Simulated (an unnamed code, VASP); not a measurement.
**CuCl: VASP beside the unnamed code**

File INCAR:

```
  PREC = Accurate
  ENCUT = 600
  EDIFF = 1E-6
  ISMEAR = 0
  SIGMA = 0.01
  LREAL = False
  LASPH = True
  NELM = 120
  ALGO = Normal
  ISIF = 2
  LWAVE = False
  LCHARG = True
  GGA = PE
  LELF = True
  LVHAR = True
  NBANDS = 16
  GGA_COMPAT = False
```

Contents of KPOINTS:

```
regular mesh
0
Gamma
  4 4 4
```

POSCAR

```
CuCl
1.0
    0.0000000000      2.6252907700      2.6252907700
    2.6252907700      0.0000000000      2.6252907700
    2.6252907700      2.6252907700      0.0000000000
Cu Cl
1 1
Direct
    0.0000000000      0.0000000000      0.0000000000
    0.2500000000      0.2500000000      0.2500000000
```

Input for the unnamed code:

```yaml
crystal:
  lattice:
    - [0.0, 2.62529077, 2.62529077]
    - [2.62529077, 0.0, 2.62529077]
    - [2.62529077, 2.62529077, 0.0]
  atoms:
    - { symbol: Cu, position: [0.0, 0.0, 0.0] }
    - { symbol: Cl, position: [0.25, 0.25, 0.25] }
basis:
  precision: f64
  xc_grid: 2
  ecutwfc: 700
  ecutrho_ratio: 4
kpoints:
  mp_grid: { grid: [4, 4, 4], shift: [0, 0, 0] }
hamiltonian:
  xc: pbe
  dispersion: none
  pseudopotentials:
    kind: paw
    paw:
      Cl: "pseudopotentials/Cl.paw"
      Cu: "pseudopotentials/Cu.paw"
magnetization:
  spin_polarized: false
scf:
  lower_state_search: "off"
  max_iter: 200
  occupations: { method: fixed }
  convergence: { dr2_threshold: "1e-10 eV" }
output:
  forces: true
  stress: true
  eigenvalues: true
```

Alike in both runs: task single point; functional PBE; k mesh 4 × 4 × 4; no spin polarisation.

|  | VASP | unnamed code |
| --- | --- | --- |
| version | VASP 6.6.1 | unnamed-code-dev |
| potentials or method | VASP PAW PBE potentials, release 64 (Cu, Cl), cutoff 600 eV | hard PAW set made for 700 eV |
| occupations | gaussian, width 0.01 eV | fixed |

VASP gave:

```
gap on the k mesh at the Fermi level (eV) : 0.73
```

Problem. Estimate the unnamed code's values.

Solution. gap on the k mesh at the Fermi level (eV): 0.72.

The k mesh is coarse, so the values compare programs but aren't converged.
